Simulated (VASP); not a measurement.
Here is a VASP 6.6.1 calculation.

File INCAR:

```
PREC = Accurate ; ENCUT = 500
EDIFF = 1E-6 ; ISMEAR = 0
SIGMA = 0.1 ; LREAL = False
LASPH = True ; NELM = 120
ALGO = Normal ; ISIF = 2
LWAVE = False ; LCHARG = False
GGA = PE ; NBANDS = 19
GGA_COMPAT = False
```

KPOINTS

```
Automatic mesh
0
Gamma
  4 4 4
```

The input POSCAR:

```
SrCl2
1.0
    0.0000000000      3.6088825364      3.6088825364
    3.6088825364      0.0000000000      3.6088825364
    3.6088825364      3.6088825364      0.0000000000
Sr Cl
1 2
Direct
    0.0000000000      0.0000000000      0.0000000000
    0.2500000000      0.2500000000      0.2500000000
    0.7500000000      0.7500000000      0.7500000000
```

Potentials or basis: VASP PAW PBE potentials, release 64 (Sr_sv, Cl).

Run with:

```bash
$ cat potpaw_PBE.64/Sr_sv/POTCAR potpaw_PBE.64/Cl/POTCAR > POTCAR
$ mpirun -np 1 vasp_std > vasp.out
```

(1) Predict the band gap on the k mesh.

(2) Predict the pressure.

Results:

(1) 4.95 eV (least direct gap 5.25 eV).

(2) -2.1 GPa.

The PBE single point behind this (3 atoms in its input) took 32 s on one MPI rank of Intel Xeon 8259CL. The host was shared with other jobs.
